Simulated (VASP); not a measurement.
# Mn (P6_3/mmc) in VASP: relaxation of cell and atoms with PBEsol

Aim: the relaxation of cell and atoms of Mn with PBEsol.

All numbers are computed with VASP 6.6.1; they aren't measurements. Logs are shortened: lines on timing, memory, paths and dates and some standing lists are left out, and cuts for length are marked.

**1. The cell of the first run**

Symmetry: P6_3/mmc, No. 194, hexagonal system. Conventional cell: a = 2.447 Å, b = 2.447 Å, c = 3.981 Å, α = 90.00°, β = 90.00°, γ = 120.00°. Mn (site symmetry -6m2) has 12 Mn at 2.44 to 2.45 Å within 3.2 Å.

This isn't the form of Mn at room conditions, which is a 58-atom cubic cell.

**2. Relaxation of cell and atoms, PBEsol**

File INCAR:

```
SYSTEM = Mn
  PREC = Accurate
  ENCUT = 600
  EDIFF = 1E-6
  ISMEAR = 0
  SIGMA = 0.1
  LREAL = .FALSE.
  LASPH = .TRUE.
  NELM = 60
  ALGO = Normal
  ISIF = 3
  LWAVE = .FALSE.
  LCHARG = .FALSE.
  GGA = PS
  IBRION = 2
  NSW = 80
  EDIFFG = -0.01
```

File KPOINTS:

```
Automatic mesh
0
G
  18 18 10
  0 0 0
```

File POSCAR:

```
Mn
1.0
    2.4474850082      0.0000000000      0.0000000000
   -1.2237425041      2.1195841925      0.0000000000
    0.0000000000      0.0000000000      3.9808717097
Mn
2
Direct
    0.3333333333      0.6666666667      0.2500000000
    0.6666666667      0.3333333333      0.7500000000
```

Potentials or basis: VASP PAW PBE potentials, release 64 (Mn_pv).

Run with:

```console
cat potpaw_PBE.64/Mn_pv/POTCAR > POTCAR
mpirun -np 1 vasp_std > vasp.out
```

OUTCAR:

```text
SYSTEM = Mn
   PREC = Accurate
   ENCUT = 600
   EDIFF = 1E-6
   ISMEAR = 0
   LREAL = .FALSE.
   LASPH = .TRUE.
   NELM = 60
   ISIF = 3
   GGA = PS
   IBRION = 2
   NSW = 80
   EDIFFG = -0.01

 ion  position               nearest neighbor table
   1  0.333  0.667  0.250-   2 2.44   2 2.44   2 2.44   2 2.44   2 2.44   2 2.44
   2  0.667  0.333  0.750-   1 2.44   1 2.44   1 2.44   1 2.44   1 2.44   1 2.44

  LATTYP: Found a hexagonal cell.
 ALAT       =     2.4474850082
 C/A-ratio  =     1.6265152581

  Lattice vectors:

 A1 = (   2.4474850082,   0.0000000000,   0.0000000000)
 A2 = (  -1.2237425041,   2.1195841925,   0.0000000000)
 A3 = (   0.0000000000,   0.0000000000,   3.9808717097)

Analysis of symmetry for initial positions (statically):
=====================================================================
 Subroutine PRICEL returns:
 Original cell was already a primitive cell.

 Routine SETGRP: Setting up the symmetry group for a
 hexagonal supercell.

 Subroutine GETGRP returns: Found 24 space group operations
 (whereof 12 operations were pure point group operations)
 out of a pool of 24 trial point group operations.

The static configuration has the point symmetry D_3d.
 The point group associated with its full space group is D_6h.

Analysis of symmetry for dynamics (positions and initial velocities):
=====================================================================
 Subroutine PRICEL returns:
 Original cell was already a primitive cell.

 Routine SETGRP: Setting up the symmetry group for a
 hexagonal supercell.

 Subroutine GETGRP returns: Found 24 space group operations
 (whereof 12 operations were pure point group operations)
 out of a pool of 24 trial point group operations.

The dynamic configuration has the point symmetry D_3d.
 The point group associated with its full space group is D_6h.

 Subroutine INISYM returns: Found 24 space group operations
 (whereof 12 operations are pure point group operations),
 and found     1 'primitive' translations

----------------------------------------------------------------------------------------

                                     Primitive cell

[... 90 lines left out ...]
   EDIFF  = 0.1E-05   stopping-criterion for ELM
   LREAL  =      F    real-space projection
   EDIFFG = -.1E-01   stopping-criterion for IOM
   NSW    =     80    number of steps for IOM
   IBRION =      2    ionic relax: 0-MD 1-quasi-New 2-CG
   NFREE  =      1    steps in history (QN), initial steepest desc. (CG)
   ISIF   =      3    stress and relaxation
   ISYM   =      2    0-nonsym 1-usesym 2-fastsym
   POTIM  = 0.5000    time-step for ionic-motion
   TEBEG  =    0.0;   TEEND  =   0.0 temperature during run
   PSTRESS=    0.0 pullay stress
   NELECT =      26.0000    total number of electrons
   NUPDOWN=      -1.0000    fix difference up-down
   EMIN   =  10.00;   EMAX   =-10.00  energy-range for DOS
   EFERMI =   0.00;   METHOD = LEGACY
   ISMEAR =     0;   SIGMA  =   0.10  broadening in eV -4-tet -1-fermi 0-gaus
   EFERMI_NEDOS =   21; number of points for ismear=-14 and -15
   IALGO  =     38    algorithm
   IMIX   =      4    mixing-type and parameters
     AMIX     =   0.40;   BMIX     =  1.00
     AMIX_MAG =   1.60;   BMIX_MAG =  1.00
  volume/ion in A,a.u.               =      10.33        69.68
  Fermi-wavevector in a.u.,A,eV,Ry     =   1.767732  3.340528 42.516504  3.124875
  Thomas-Fermi vector in A             =   2.835059
   LORBIT       =      0    0 simple, 1 ext, 2 COOP (PROOUT), +10 PAW based schemes
   GGA     = PS    functional components
   LHFCALC =     F    Hartree Fock is set to
   AEXX    =    0.0000 exact exchange contribution
   IVDW    =     0    specifies the selected vdW correction
   LEPSILON=     F    determine dielectric tensor
   LRPA    =     F    only Hartree local field effects (RPA)
 conjugate gradient relaxation of ions
 non-spin polarized calculation
 Gauss-broadening in eV      SIGMA  =   0.10
  energy-cutoff  :      600.00
  volume of cell :       20.65
 maximum number of plane-waves:       706
 NGX is ok and might be reduce to    20
   NGX =  9   NGY =  9   NGZ = 15

--------------------------------------- Ionic step        1  -------------------------------------------

 number of electron      26.0000009 magnetization

 Free energy of the ion-electron system (eV)
  ---------------------------------------------------
  ext. energy  EPLUGINS =         0.00000000
  ---------------------------------------------------
  free energy    TOTEN  =       -19.41998958 eV

  energy without entropy =      -19.40583070  energy(sigma->0) =      -19.41291014

------------------------ aborting loop because EDIFF is reached ----------------------------------------

  FORCE on cell =-STRESS in cart. coord.  units (eV):
  Direction    XX          YY          ZZ          XY          YZ          ZX
  --------------------------------------------------------------------------------------
  -------------------------------------------------------------------------------------
  Total        0.0604071      0.0604071     -0.2311823     -0.0000000     -0.0000000      0.0000000
  in kB        4.6865131      4.6865131    -17.9356145     -0.0000000     -0.0000000      0.0000000
  external PRESSURE =      -2.8541961 kB  Pullay stress =       0.0000000 kB
[... 131 lines left out ...]
--------------------------------------- Ionic step        5  -------------------------------------------

 number of electron      26.0000006 magnetization

 Free energy of the ion-electron system (eV)
  ---------------------------------------------------
  ext. energy  EPLUGINS =         0.00000000
  ---------------------------------------------------
  free energy    TOTEN  =       -19.42059776 eV

  energy without entropy =      -19.40627363  energy(sigma->0) =      -19.41343570

 E-fermi :  10.7829     XC(G=0): -14.4405

 val. band max:       10.7797120017   @ k =   0.2778   0.2778   0.5000
 cond. band min:      10.7834706467   @ k =   0.2778   0.1667   0.5000
 fundamental gap:      0.0037586450
 Fermi energy:        10.7828531783

 k-point     1 :       0.0000    0.0000    0.0000
  band No.  band energies     occupation
      1     -37.4077      2.00000
      2     -36.6410      2.00000
      3     -36.6410      2.00000
      4     -36.5208      2.00000
      5     -36.5208      2.00000
      6     -36.5100      2.00000
[... 457 lines left out ...]
      4     -36.8691      2.00000
      5     -36.7198      2.00000
      6     -36.6749      2.00000
[... 9 lines left out ...]
     16      12.7715      0.00000
     17      14.4401      0.00000

 [... further k-points ...]
[... 5 lines left out ...]
  --------------------------------------------------------------------------------------
  -------------------------------------------------------------------------------------
  Total       -0.0055113     -0.0055113     -0.0128470      0.0000000      0.0000000      0.0000000
  in kB       -0.4280895     -0.4280895     -0.9978773      0.0000000      0.0000000      0.0000000
  external PRESSURE =      -0.6180188 kB  Pullay stress =       0.0000000 kB
[... 17 lines left out ...]
  FREE ENERGIE OF THE ION-ELECTRON SYSTEM (eV)
  ---------------------------------------------------
  free  energy   TOTEN  =       -19.4205977645 eV

  energy  without entropy=      -19.4062736296  energy(sigma->0) =      -19.41343570

 reached required accuracy - stopping structural energy minimisation
```

OSZICAR:

```text
N       E                     dE             d eps       ncg     rms          rms(c)
DAV:   1     0.251811739729E+03    0.25181E+03   -0.17609E+04  7604   0.238E+03
[... 35 lines left out ...]
       N       E                     dE             d eps       ncg     rms          rms(c)
DAV:   1    -0.194223476022E+02   -0.18100E-02   -0.32170E-02  7812   0.260E+00    0.364E-01
DAV:   2    -0.194206897445E+02    0.16579E-02   -0.13042E-02  7860   0.137E+00    0.822E-02
DAV:   3    -0.194206060812E+02    0.83663E-04   -0.39245E-04  7828   0.266E-01    0.362E-02
DAV:   4    -0.194205965766E+02    0.95046E-05   -0.39570E-05  8276   0.654E-02    0.938E-03
DAV:   5    -0.194205980111E+02   -0.14345E-05   -0.72499E-06  7659   0.342E-02    0.456E-03
DAV:   6    -0.194205977645E+02    0.24661E-06   -0.21446E-06  5710   0.190E-02
   5 F= -.19420598E+02 E0= -.19413436E+02  d E =-.236992E-04
```

CONTCAR:

```text
Mn
   1.00000000000000
     2.4513602688399878   -0.0000000000000000    0.0000000000000000
    -1.2256801344199939    2.1229402666605970    0.0000000000000000
     0.0000000000000000   -0.0000000000000000    3.9635907461231001
  Mn
     2
Direct
     0.3333333332999970    0.6666666667000030    0.2500000000000000
     0.6666666667000030    0.3333333332999970    0.7500000000000000

  0.00000000E+00  0.00000000E+00  0.00000000E+00
  0.00000000E+00  0.00000000E+00  0.00000000E+00
```

Wall time 1.7 min (1 thread of Intel Xeon Platinum 8559C (Emerald Rapids), shared host); peak memory 0.2 GiB.

What came out:

| Item | Value |
| --- | --- |
| Free energy | -19.4206 eV |
| Relaxed volume | 10.31 Å³/atom |
| Relaxed cell | a = 2.451 Å, b = 2.451 Å, c = 3.964 Å, α = 90.00°, β = 90.00°, γ = 120.00° |
| Space group after relaxing (to 0.1 Å) | P6_3/mmc (No. 194) |
| Energy gained by relaxing | 0.3 meV/atom |
| Ionic steps | 5 |
| Pressure after relaxing | -0.1 GPa |
| Band gap on the k mesh | zero (bands 13 and 14 overlap by 2.30 eV) |

Step by step:
| step | energy change (eV) | largest force (eV/Å) | pressure (GPa) | volume (Å³) |
| --- | --- | --- | --- | --- |
| 1 | 0.0000 | 0.0000 | -0.29 | 20.65 |
| 2 | -0.0005 | 0.0000 | 0.47 | 20.60 |
| 3 | -0.0006 | 0.0000 | 0.32 | 20.61 |
| 4 | -0.0005 | 0.0000 | -0.40 | 20.66 |
| 5 | -0.0006 | 0.0000 | -0.06 | 20.63 |

Final structure:
```
Mn
1.0
     2.45136    0.00000    0.00000
    -1.22568    2.12294    0.00000
     0.00000    0.00000    3.96359
Mn
2
Direct
  0.33333 0.66667 0.25000
  0.66667 0.33333 0.75000
```

Caveat: the PAW data sets were made with another functional, which shifts forces and pressure a little; the run has no spin polarisation. Spin polarisation is off, so any magnetic state and its effect on volume and gap are missing.
